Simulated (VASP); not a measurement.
# ZrF (Fm-3m) in VASP: further runs

ZrF is run at these levels: PBE; tasks: relaxation of cell and atoms, single point.

All numbers are computed with VASP 6.6.1; they aren't measurements. Logs are shortened: lines on timing, memory, paths and dates and some standing lists are left out, and cuts for length are marked.

## 1. The cell of the first run

The structure is cubic, space group Fm-3m (No. 225). Conventional cell: a = 4.658 Å, b = 4.658 Å, c = 4.658 Å, α = 90.00°, β = 90.00°, γ = 90.00°. Within 3.1 Å of Zr (site symmetry m-3m) lie 6 F at 2.33 Å. Within 3.1 Å of F (site symmetry m-3m) lie 6 Zr at 2.33 Å.

The cell was generated, and may not be a known phase.

## 2. Relaxation of cell and atoms, PBE

Contents of INCAR:

```
PREC     = Accurate       # precision mode
ENCUT    = 600            # plane-wave cutoff, eV
EDIFF    = 1E-7           # SCF threshold, eV
ISMEAR   = 0              # smearing method
SIGMA    = 0.1            # smearing width, eV
LREAL    = F              # projectors in reciprocal space
LASPH    = T              # aspherical terms in the spheres
NELM     = 80             # most SCF steps
ALGO     = Normal         # electronic algorithm
ISIF     = 3              # what is computed and relaxed
LWAVE    = F              # write WAVECAR
LCHARG   = F              # write CHGCAR
GGA      = PE             # functional
IBRION   = 2              # ionic algorithm
NSW      = 90             # ionic steps
EDIFFG   = -0.04          # ionic threshold
```

Contents of KPOINTS:

```
Automatic mesh
0
Gamma
  6 6 6
```

Contents of POSCAR:

```
ZrF
1.0
    0.0000000000      2.3287865100      2.3287865100
    2.3287865100      0.0000000000      2.3287865100
    2.3287865100      2.3287865100      0.0000000000
Zr F
1 1
Direct
    0.5000000000      0.5000000000      0.5000000000
    0.0000000000      0.0000000000      0.0000000000
```

Potentials or basis: VASP PAW PBE potentials, release 64 (Zr_sv, F).

The run is started by

```console
$ cat potpaw_PBE.64/Zr_sv/POTCAR potpaw_PBE.64/F/POTCAR > POTCAR
$ mpirun -np 1 vasp_std > vasp.out
```

OUTCAR:

```text
PREC = Accurate
   ENCUT = 600
   EDIFF = 1E-7
   ISMEAR = 0
   LREAL = F
   LASPH = T
   NELM = 80
   ISIF = 3
   GGA = PE
   IBRION = 2
   NSW = 90
   EDIFFG = -0.04

 ion  position               nearest neighbor table
   1  0.500  0.500  0.500-   2 2.33   2 2.33   2 2.33   2 2.33   2 2.33   2 2.33
   2  0.000  0.000  0.000-   1 2.33   1 2.33   1 2.33   1 2.33   1 2.33   1 2.33

  LATTYP: Found a face centered cubic cell.
 ALAT       =     4.6575730200

  Lattice vectors:

 A1 = (   0.0000000000,   2.3287865100,   2.3287865100)
 A2 = (   2.3287865100,   0.0000000000,   2.3287865100)
 A3 = (   2.3287865100,   2.3287865100,   0.0000000000)

Analysis of symmetry for initial positions (statically):
=====================================================================
 Subroutine PRICEL returns:
 Original cell was already a primitive cell.

 Routine SETGRP: Setting up the symmetry group for a
 face centered cubic supercell.

 Subroutine GETGRP returns: Found 48 space group operations
 (whereof 48 operations were pure point group operations)
 out of a pool of 48 trial point group operations.

The static configuration has the point symmetry O_h .

Analysis of symmetry for dynamics (positions and initial velocities):
=====================================================================
 Subroutine PRICEL returns:
 Original cell was already a primitive cell.

 Routine SETGRP: Setting up the symmetry group for a
 face centered cubic supercell.

 Subroutine GETGRP returns: Found 48 space group operations
 (whereof 48 operations were pure point group operations)
 out of a pool of 48 trial point group operations.

The dynamic configuration has the point symmetry O_h .

 Subroutine INISYM returns: Found 48 space group operations
 (whereof 48 operations are pure point group operations),
 and found     1 'primitive' translations

----------------------------------------------------------------------------------------

                                     Primitive cell

  volume of cell :      25.2592

  direct lattice vectors                    reciprocal lattice vectors
     0.000000000  2.328786510  2.328786510    -0.214704095  0.214704095  0.214704095
     2.328786510  0.000000000  2.328786510     0.214704095 -0.214704095  0.214704095
     2.328786510  2.328786510  0.000000000     0.214704095  0.214704095 -0.214704095

  length of vectors
     3.293401466  3.293401466  3.293401466     0.371878401  0.371878401  0.371878401

  position of ions in fractional coordinates (direct lattice)
     0.500000000  0.500000000  0.500000000
     0.000000000  0.000000000  0.000000000

  ion indices of the primitive-cell ions
   primitive index   ion index
[... 61 lines left out ...]
   LSORBIT =      F    spin-orbit coupling
   LASPH  =      T    aspherical Exc in radial PAW
   ENCUT  =  600.0 eV  44.10 Ry    6.64 a.u.   6.58  6.58  6.58*2*pi/ulx,y,z
   NELM   =     80;   NELMIN=  2; NELMDL= -5     # of ELM steps
   EDIFF  = 0.1E-06   stopping-criterion for ELM
   LREAL  =      F    real-space projection
   EDIFFG = -.4E-01   stopping-criterion for IOM
   NSW    =     90    number of steps for IOM
   IBRION =      2    ionic relax: 0-MD 1-quasi-New 2-CG
   NFREE  =      1    steps in history (QN), initial steepest desc. (CG)
   ISIF   =      3    stress and relaxation
   ISYM   =      2    0-nonsym 1-usesym 2-fastsym
   POTIM  = 0.5000    time-step for ionic-motion
   TEBEG  =    0.0;   TEEND  =   0.0 temperature during run
   PSTRESS=    0.0 pullay stress
   NELECT =      19.0000    total number of electrons
   NUPDOWN=      -1.0000    fix difference up-down
   EMIN   =  10.00;   EMAX   =-10.00  energy-range for DOS
   EFERMI =   0.00;   METHOD = LEGACY
   ISMEAR =     0;   SIGMA  =   0.10  broadening in eV -4-tet -1-fermi 0-gaus
   EFERMI_NEDOS =   21; number of points for ismear=-14 and -15
   IALGO  =     38    algorithm
   IMIX   =      4    mixing-type and parameters
     AMIX     =   0.40;   BMIX     =  1.00
     AMIX_MAG =   1.60;   BMIX_MAG =  1.00
  volume/ion in A,a.u.               =      12.63        85.23
  Fermi-wavevector in a.u.,A,eV,Ry     =   1.488857  2.813532 30.159974  2.216696
  Thomas-Fermi vector in A             =   2.601839
   LORBIT       =      0    0 simple, 1 ext, 2 COOP (PROOUT), +10 PAW based schemes
   GGA     = PE    functional components
   LHFCALC =     F    Hartree Fock is set to
   AEXX    =    0.0000 exact exchange contribution
   IVDW    =     0    specifies the selected vdW correction
   LEPSILON=     F    determine dielectric tensor
   LRPA    =     F    only Hartree local field effects (RPA)
 conjugate gradient relaxation of ions
 non-spin polarized calculation
 Gauss-broadening in eV      SIGMA  =   0.10
  energy-cutoff  :      600.00
  volume of cell :       25.26
 maximum number of plane-waves:       869
 NGX is ok and might be reduce to    28

--------------------------------------- Ionic step        1  -------------------------------------------

 number of electron      19.0000000 magnetization

 Free energy of the ion-electron system (eV)
  ---------------------------------------------------
  ext. energy  EPLUGINS =         0.00000000
  ---------------------------------------------------
  free energy    TOTEN  =       -12.63013634 eV

  energy without entropy =      -12.62162368  energy(sigma->0) =      -12.62588001

 E-fermi :  12.0406     XC(G=0): -12.1949

 val. band max:       12.0356031907   @ k =  -0.1667   0.1667   0.0000
 cond. band min:      12.1032433065   @ k =  -0.3333   0.3333   0.0000
 fundamental gap:      0.0676401159
 Fermi energy:        12.0406009890

 k-point     1 :       0.0000    0.0000    0.0000
  band No.  band energies     occupation
      1     -38.1373      2.00000
      2     -16.2243      2.00000
      3     -15.8351      2.00000
      4     -15.8351      2.00000
      5     -15.8351      2.00000
      6       2.7876      2.00000
      7       2.7876      2.00000
      8       2.7876      2.00000
      9       9.1463      2.00000
     10      11.0511      2.00000
     11      11.0511      2.00000
     12      11.0511      2.00000
     13      13.0302      0.00000
[... 309 lines left out ...]
--------------------------------------- Ionic step        3  -------------------------------------------

 number of electron      19.0000009 magnetization

 Free energy of the ion-electron system (eV)
  ---------------------------------------------------
  ext. energy  EPLUGINS =         0.00000000
  ---------------------------------------------------
  free energy    TOTEN  =       -12.92230333 eV

  energy without entropy =      -12.91415653  energy(sigma->0) =      -12.91822993

 E-fermi :   9.7319     XC(G=0): -11.3399

 val. band max:        9.5401004470   @ k =   0.1667   0.0000   0.0000
 cond. band min:       9.7702128849   @ k =   0.5000   0.3333   0.1667
 fundamental gap:      0.2301124379
 Fermi energy:         9.7318966712

 k-point     1 :       0.0000    0.0000    0.0000
  band No.  band energies     occupation
      1     -40.5072      2.00000
      2     -18.3080      2.00000
      3     -18.3080      2.00000
      4     -18.3080      2.00000
      5     -17.2212      2.00000
      6       1.6179      2.00000
      7       1.6179      2.00000
      8       1.6179      2.00000
      9       6.6444      2.00000
     10       9.1194      2.00000
     11       9.1194      2.00000
     12       9.1194      2.00000
     13      10.7413      0.00000
[... 267 lines left out ...]
  FREE ENERGIE OF THE ION-ELECTRON SYSTEM (eV)
  ---------------------------------------------------
  free  energy   TOTEN  =       -12.9223033297 eV

  energy  without entropy=      -12.9141565341  energy(sigma->0) =      -12.91822993

 reached required accuracy - stopping structural energy minimisation
```

It took 17 s on 1 thread of Intel Xeon 8481C, shared host; peak memory 0.16 GiB.

What came out:

* Free energy: -12.9223 eV
* Relaxed volume: 14.87 Å³/atom
* Relaxed cell: a = 3.478 Å, b = 3.478 Å, c = 3.478 Å, α = 60.00°, β = 60.00°, γ = 60.00°
* Space group after relaxing (to 0.1 Å): Fm-3m (No. 225)
* Energy gained by relaxing: 146.1 meV/atom
* Ionic steps: 3
* Pressure after relaxing: 0.0 GPa
* Band gap on the k mesh: zero (an odd number of electrons rules out a gap without spin polarisation)

The path:
| step | energy change (eV) | largest force (eV/Å) | pressure (GPa) | volume (Å³) |
| --- | --- | --- | --- | --- |
| 1 | 0.0000 | 0.0000 | 23.91 | 25.26 |
| 2 | -0.2049 | 0.0000 | -8.31 | 32.80 |
| 3 | -0.2922 | 0.0000 | -0.03 | 29.74 |

Final structure:
```
Zr F
1.0
     0.00000    2.45914    2.45914
     2.45914    0.00000    2.45914
     2.45914    2.45914    0.00000
Zr F
1 1
Direct
  0.50000 0.50000 0.50000
  0.00000 0.00000 0.00000
```

Caveat: the k points lie up to 0.37 Å⁻¹ apart in the final cell, too coarse for converged energies and pressures of a metal; the volume moved by over 15 % at a fixed basis, so the end points are rough; an odd number of electrons without spin polarisation forces a metal; a magnetic or distorted state may lie lower.

## 3. Relaxation of cell and atoms, PBE

This run uses another cell than the first one, of 14.83 Å³/atom.

Contents of INCAR:

```
SYSTEM = ZrF
  PREC = Accurate
  ENCUT = 600
  EDIFF = 1E-6
  ISMEAR = 0
  SIGMA = 0.1
  LREAL = .False.
  LASPH = .True.
  NELM = 100
  ALGO = Normal
  ISIF = 3
  LWAVE = .False.
  LCHARG = .False.
  GGA = PE
  IBRION = 2
  NSW = 100
  EDIFFG = -0.01
```

Contents of KPOINTS:

```
Automatic mesh
0
Gamma
  20 20 20
  0 0 0
```

Contents of POSCAR:

```
ZrF
1.0
    0.0000000000      2.4568801908      2.4568801908
    2.4568801908      0.0000000000      2.4568801908
    2.4568801908      2.4568801908      0.0000000000
Zr F
1 1
Direct
    0.5000000000      0.5000000000      0.5000000000
    0.0000000000      0.0000000000      0.0000000000
```

Potentials or basis: VASP PAW PBE potentials, release 64 (Zr_sv, F).

The run is started by

```console
$ cat potpaw_PBE.64/Zr_sv/POTCAR potpaw_PBE.64/F/POTCAR > POTCAR
$ mpirun -np 1 vasp_std > vasp.out
```

It took 1.7 min on 1 thread of Intel Xeon 8481C, shared host; peak memory 0.27 GiB.

The run converged. Its results:

```yaml
Free_energy: -12.9097 eV
Relaxed_volume: 14.92 Å³/atom
Relaxed_cell: a = 3.482 Å, b = 3.482 Å, c = 3.482 Å, α = 60.00°, β = 60.00°, γ = 60.00°
Space_group_after_relaxing_to_0.1_Å: Fm-3m (No. 225)
Energy_gained_by_relaxing: 0.2 meV/atom
Ionic_steps: 3
Pressure_after_relaxing: 0.0 GPa
Band_gap_on_the_k_mesh: zero (an odd number of electrons rules out a gap without spin polarisation)
```

Step by step:
```
step  energy change (eV)  largest force (eV/Å)  pressure (GPa)  volume (Å³)
   1              0.0000                0.0000            0.63        29.66
   2             -0.0003                0.0000           -0.22        29.91
   3             -0.0004                0.0000            0.00        29.84
```

Final structure:
```cif
data_structure
_symmetry_space_group_name_H-M 'P 1'
_symmetry_Int_Tables_number 1
_cell_length_a 3.4816
_cell_length_b 3.4816
_cell_length_c 3.4816
_cell_angle_alpha 60.000
_cell_angle_beta 60.000
_cell_angle_gamma 60.000
_cell_volume 29.84
loop_
_atom_site_label
_atom_site_type_symbol
_atom_site_fract_x
_atom_site_fract_y
_atom_site_fract_z
_atom_site_occupancy
Zr1 Zr 0.50000 0.50000 0.50000 1
F1 F 0.00000 0.00000 0.00000 1
```

Levels at points of the mesh, in eV from the Fermi level:
```csv
k point,band 6,band 7,band 8,band 9,band 10,band 11,band 12,band 13
"(0.00, 0.00, 0.00)",-7.99,-7.99,-7.99,-3.00,-0.53,-0.53,-0.53,1.08
"(0.50, 0.00, 0.00)",-9.59,-8.78,-8.78,-0.73,1.29,1.29,2.16,3.50
"(0.50, 0.50, 0.00)",-8.61,-8.16,-8.16,-2.94,0.21,2.39,3.04,3.04
```

Caveat: an odd number of electrons without spin polarisation forces a metal; a magnetic or distorted state may lie lower.

## 4. Single point, PBE

This run uses another cell than the first one, of 14.93 Å³/atom.

Contents of INCAR:

```
ALGO = Normal
EDIFF = 1E-6
ENCUT = 520
GGA = PE
ISIF = 2
ISMEAR = 0
LASPH = True
LCHARG = False
LREAL = False
LWAVE = False
NBANDS = 16
NELM = 100
PREC = Accurate
SIGMA = 0.1
```

Contents of KPOINTS:

```
k-points
0
Gamma
  20 20 20
```

Contents of POSCAR:

```
ZrF
1.0
    0.0000000000      2.4624081055      2.4624081055
    2.4624081055      0.0000000000      2.4624081055
    2.4624081055      2.4624081055      0.0000000000
Zr F
1 1
Direct
    0.5000000000      0.5000000000      0.5000000000
    0.0000000000      0.0000000000      0.0000000000
```

The run is started by

```console
$ cat potpaw_PBE.64/Zr_sv/POTCAR potpaw_PBE.64/F/POTCAR > POTCAR
$ mpirun -np 1 vasp_std > vasp.out
```

Run time: 1.8 min. Hardware: 1 thread of Intel Xeon 8481C, shared host; peak memory 0.25 GiB.

It converged, with:

```
Free energy            : -12.9085 eV
Pressure               : 0.0 GPa
Band gap on the k mesh : zero (an odd number of electrons rules out a gap without spin polarisation)
```

Levels at points of the mesh, in eV from the Fermi level:
| k point | band 6 | band 7 | band 8 | band 9 | band 10 | band 11 | band 12 | band 13 |
| --- | --- | --- | --- | --- | --- | --- | --- | --- |
| (0.00, 0.00, 0.00) | -7.98 | -7.98 | -7.98 | -3.00 | -0.53 | -0.53 | -0.53 | 1.08 |
| (0.50, 0.00, 0.00) | -9.58 | -8.77 | -8.77 | -0.72 | 1.29 | 1.29 | 2.16 | 3.50 |
| (0.50, 0.50, 0.00) | -8.61 | -8.16 | -8.16 | -2.94 | 0.21 | 2.39 | 3.04 | 3.04 |

Caveat: an odd number of electrons without spin polarisation forces a metal; a magnetic or distorted state may lie lower.

## 5. Single point, PBE

Contents of INCAR:

```
SYSTEM = ZrF
PREC = Accurate ; ENCUT = 520
EDIFF = 1E-6 ; ISMEAR = 0
SIGMA = 0.1 ; LREAL = .FALSE.
LASPH = .TRUE. ; NELM = 80
ALGO = Normal ; ISIF = 2
LWAVE = .FALSE. ; LCHARG = .FALSE.
GGA = PE ; NBANDS = 16
```

Contents of KPOINTS:

```
Automatic mesh
0
G
  6 6 6
  0 0 0
```

Contents of POSCAR:

```
ZrF
1.0
    0.0000000000      2.3287865100      2.3287865100
    2.3287865100      0.0000000000      2.3287865100
    2.3287865100      2.3287865100      0.0000000000
Zr F
1 1
Direct
    0.5000000000      0.5000000000      0.5000000000
    0.0000000000      0.0000000000      0.0000000000
```

The run is started by

```console
$ cat potpaw_PBE.64/Zr_sv/POTCAR potpaw_PBE.64/F/POTCAR > POTCAR
$ mpirun -np 1 vasp_std > vasp.out
```

Run time: 3.6 s. Hardware: 1 thread of Intel Xeon 8481C, shared host; peak memory 0.14 GiB.

Results (log left out):

```
Free energy            : -12.6275 eV
Pressure               : 24.0 GPa
Band gap on the k mesh : zero (an odd number of electrons rules out a gap without spin polarisation)
```

Levels at points of the mesh, in eV from the Fermi level:
```tsv
k point	band 6	band 7	band 8	band 9	band 10	band 11	band 12	band 13
(0.00, 0.00, 0.00)	-9.25	-9.25	-9.25	-2.89	-0.99	-0.99	-0.99	0.99
(0.50, 0.00, 0.00)	-11.13	-10.31	-10.31	-0.98	1.40	1.40	2.54	4.22
(0.50, 0.50, 0.00)	-9.73	-9.37	-9.37	-3.95	0.40	2.68	3.62	3.62
```

Caveat: the k points lie up to 0.39 Å⁻¹ apart, too coarse for converged energies and pressures of a metal; an odd number of electrons without spin polarisation forces a metal; a magnetic or distorted state may lie lower.

## 6. Overview

| task | cell | k mesh | cutoff (eV) | gap on the mesh (eV) | pressure (GPa) | relaxed volume (Å³/atom) |
| --- | --- | --- | --- | --- | --- | --- |
| relaxation of cell and atoms | relaxed from a = 3.293 Å, angles 60.0°, 2 atoms | 6 × 6 × 6 | 600 | none | 0.0 | 14.87 |
| relaxation of cell and atoms | relaxed from a = 3.475 Å, angles 60.0°, 2 atoms | 20 × 20 × 20 | 600 | none | 0.0 | 14.92 |
| single point | a = 3.482 Å, angles 60.0°, 2 atoms | 20 × 20 × 20 | 520 | none | 0.0 | - |
| single point | a = 3.293 Å, angles 60.0°, 2 atoms | 6 × 6 × 6 | 520 | none | 24.0 | - |

Alike in all rows: level PBE; potentials or basis VASP PAW PBE potentials, release 64 (Zr_sv, F); no spin polarisation; smearing gaussian 0.1 eV.

Caveats: some runs use coarse meshes; an odd number of electrons without spin polarisation forces a metal; a magnetic or distorted state may lie lower; the volume moved by over 15 % at a fixed basis, so the end points are rough (at least some runs).

Absolute energies hang on the potentials; compare differences alone.

The gap in the log of VASP goes by the Fermi energy; the results here count the filled bands.